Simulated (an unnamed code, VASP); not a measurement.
**TaRh3N4: VASP beside the unnamed code**

```xyz
8
Lattice="4.6488 0.0000 0.0000 0.0000 4.6488 0.0000 0.0000 0.0000 4.6488" Properties=species:S:1:pos:R:3 pbc="T T T"
Ta    2.3244    2.3244    2.3244
Rh    0.0000    0.0000    2.3244
Rh    0.0000    2.3244    0.0000
Rh    2.3244    0.0000    0.0000
N     3.4674    3.4674    1.1813
N     3.4674    1.1813    3.4674
N     1.1813    3.4674    3.4674
N     1.1813    1.1813    1.1813
```

Change from the starting cell: species swapped into the MgZn3S4 type (P-43m, No. 215).

Alike in both runs: functional PBE; k mesh 8 × 8 × 8; occupations gaussian, width 0.1 eV; no spin polarisation.

The unnamed code relaxed the structure, and its values are those at the end. VASP's run is a single point on that final structure, the one shown.

|  | VASP | unnamed code |
| --- | --- | --- |
| version | VASP 6.6.1 | unnamed code |
| potentials or method | VASP PAW PBE potentials, release 64 (Ta_pv, Rh_pv, N) | scalar-relativistic, plane waves, PAW |
| plane-wave cutoff (eV) | 520 | 420 |
| valence electrons in the cell | 76 | 84 |

```tsv
	VASP	unnamed code	unnamed code less VASP
gap on the k mesh at the Fermi level (eV)	none	none	-
pressure (GPa)	0.3	0.0	-0.27
rms of the force components (eV/Å)	0.026	0.001	-0.0252
```

A gap of «none» marks a metal or a gap that the smearing closes. VASP's potentials hold 76 valence electrons a cell and the unnamed code's 84, so a difference there can come from the potentials and not from the codes.

Spin-orbit coupling is off throughout.

Cost of the runs:

|  | VASP | unnamed code |
| --- | --- | --- |
| wall time | not given | 28 s |
| run on | 1 core | 1 thread |
| processor | Intel Xeon 8259CL | AMD EPYC 9R45 (Zen 5) |
| launch command | `mpirun -np 1 vasp_std > vasp.out` | `dft run input.yaml --threads 1 --pin off --max-ram 2560MiB --backend cpu --events-out ev --progress --plain --runs-dir out` |

Each run was timed once on a shared host, so it is rough. The unnamed code's time covers its whole relaxation, of 5 steps. The unnamed code was a development build.
